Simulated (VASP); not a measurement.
Here is a VASP 6.6.1 calculation.

INCAR

```
ALGO = Normal
EDIFF = 1E-8
ENCUT = 520
GGA = PS
ISIF = 2
ISMEAR = -1
KPAR = 4
LASPH = T
LCHARG = F
LEFG = T
LREAL = F
LWAVE = F
NBANDS = 32
NELM = 60
PREC = Accurate
SIGMA = 0.08
```

The input KPOINTS:

```
k-points
0
Gamma
  7 7 7
```

File POSCAR:

```
Bi2Te3
1.0
    2.2501595557      1.3279228155     10.1829656501
   -2.1358415611      1.3059928099     10.1610356445
    0.0381670554     -2.4814305754     10.1530087054
Bi Te
2 3
Direct
    0.4000000000      0.4000000000      0.4000000000
    0.6000000000      0.6000000000      0.6000000000
    0.0000000000      0.0000000000      0.0000000000
    0.2095000000      0.2095000000      0.2095000000
    0.7905000000      0.7905000000      0.7905000000
```

Potentials or basis: VASP PAW PBE potentials, release 64 (Bi_d, Te).

The run is started by

```sh
$ cat potpaw_PBE.64/Bi_d/POTCAR potpaw_PBE.64/Te/POTCAR > POTCAR
$ mpirun -np 4 vasp_std > vasp.out
```

Problem. Estimate the pressure.

Solution. -0.6 GPa.

Problem. What does it give for the band gap on the k mesh?

Solution. 0.22 eV.

Problem. Predict the largest force.

Solution. 0.122 eV/Å.

Forces on the atoms (eV/Å):
```
Bi   0.014  0.026  0.035
Bi  -0.014 -0.026 -0.035
Te   0.000  0.000  0.000
Te   0.034  0.065  0.097
Te  -0.034 -0.065 -0.097
```

Caveat: the cell differs from its parent crystal (equal xy, yz and zx shear strains of +1 %); without QUAD_EFG the Cq values of the log hold for a quadrupole moment of 1 mb, not for the nuclei; the PAW data sets were made with another functional, which shifts forces and pressure a little; spin-orbit coupling is left out, which moves the levels of the heavy elements. A k mesh can miss the band edges.

Cost: the VASP run behind this (5 atoms in its input) needed 41 min (wall time) on 4 MPI ranks of Intel Xeon Platinum 8375C (Ice Lake). The host was shared, so the time is rough.
